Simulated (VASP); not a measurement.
A run of VASP 6.6.1:

File POSCAR:

```
NbH2
1.0
    0.0000000000      2.2845582332      2.2845582332
    2.2845582332      0.0000000000      2.2845582332
    2.2845582332      2.2845582332      0.0000000000
Nb H
1 2
Direct
   -0.0937500000      0.0312500000      0.0312500000
    0.3437500000      0.2187500000      0.2187500000
    0.7500000000      0.7500000000      0.7500000000
```

The input INCAR.step1:

```
SYSTEM = NbH2
PREC = Accurate
ENCUT = 520
ISMEAR = -1
SIGMA = 0.05
LREAL = .FALSE.
LASPH = .TRUE.
NELM = 100
NBANDS = 14
GGA = PE
ALGO = Normal
EDIFF = 1E-4
LWAVE = .TRUE.
LCHARG = .FALSE.
```

Contents of INCAR.step2:

```
SYSTEM = NbH2
PREC = Accurate
ENCUT = 520
EDIFF = 1E-6
ISMEAR = -1
SIGMA = 0.05
LREAL = .FALSE.
LASPH = .TRUE.
NELM = 100
ALGO = Normal
ISIF = 2
LWAVE = .FALSE.
LCHARG = .FALSE.
METAGGA = R2SCAN
LMIXTAU = .TRUE.
NBANDS = 14
ISTART = 1
```

File KPOINTS:

```
Automatic mesh
0
G
  10 10 10
  0 0 0
```

Potentials or basis: VASP PAW PBE potentials, release 64 (Nb_sv, H).

The run is started by

```sh
$ cat potpaw_PBE.64/Nb_sv/POTCAR potpaw_PBE.64/H/POTCAR > POTCAR
$ cp INCAR.step1 INCAR
$ mpirun -np 1 vasp_std > vasp.out
$ cp INCAR.step2 INCAR
$ mpirun -np 1 vasp_std > vasp.out
```

Hardware: 1 thread of AMD EPYC 9R45 96-Core Processor (Zen 5), with other jobs on the host.

Question: Estimate the wall time of this run.

Answer: Run time: 81 s on 1 thread of AMD EPYC 9R45 96-Core Processor (Zen 5) (shared host), peak memory 0.14 GiB. Counts: k points 116.
